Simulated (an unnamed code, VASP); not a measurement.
Two plane-wave programs on TiGe2Se3

```
CELL_PARAMETERS angstrom
4.91267 0.00000 0.00000
-2.45633 4.25449 0.00000
0.00000 0.00000 5.63656
ATOMIC_POSITIONS crystal
Ti 0.00000 0.00000 0.50000
Ge 0.33333 0.66667 0.15711
Ge 0.66667 0.33333 0.84289
Se 0.33333 0.66667 0.61684
Se 0.66667 0.33333 0.38316
Se 0.00000 0.00000 0.00000
```

Change from the starting cell: species swapped into the Sn2Pd3Au type (P-3m1, No. 164).

Alike in both runs: functional PBE; k mesh 6 × 6 × 4; occupations gaussian, width 0.1 eV; collinear spin.

The unnamed code relaxed the structure, and its values are those at the end. VASP's run is a single point on that final structure, the one shown.

|  | VASP | unnamed code |
| --- | --- | --- |
| version | VASP 6.6.1 | unnamed code |
| potentials or method | VASP PAW PBE potentials, release 64 (Ti_sv, Ge_d, Se) | scalar-relativistic, plane waves, PAW |
| plane-wave cutoff (eV) | 520 | 420 |
| valence electrons in the cell | 58 | 88 |

|  | VASP | unnamed code | unnamed code less VASP |
| --- | --- | --- | --- |
| gap on the k mesh at the Fermi level (eV) | none | none | - |
| pressure (GPa) | -0.3 | 0.1 | +0.46 |
| rms of the force components (eV/Å) | 0.021 | 0.004 | -0.0171 |
| net moment per atom (μB) | 0.00 | 0.15 | +0.149 |
| size of the moment on the site where the two differ most (μB) | 0.00 | 0.76 | +0.760 |

The net moments are unlike, so the other rows may belong to different states. Site moments also hang on the region over which each program counts them. A gap of «none» marks a metal or a gap that the smearing closes. VASP's potentials hold 58 valence electrons a cell and the unnamed code's 88, so a difference there can come from the potentials and not from the codes.

Time and hardware:

|  | unnamed code | VASP |
| --- | --- | --- |
| wall time | 190 s | not given |
| run on | 1 thread | 1 core |
| processor | Arm Neoverse V2 | AMD EPYC 7R13 |
| launch command | `dft run input.yaml --threads 1 --pin off --max-ram 2560MiB --backend cpu --events-out ev --progress --plain --runs-dir out` | `mpirun -np 1 vasp_std > vasp.out` |

Each run was timed once on a shared host, so it is rough. The unnamed code's time covers its whole relaxation, of 7 steps. The unnamed code was a development build. These times show the scale of the cost.
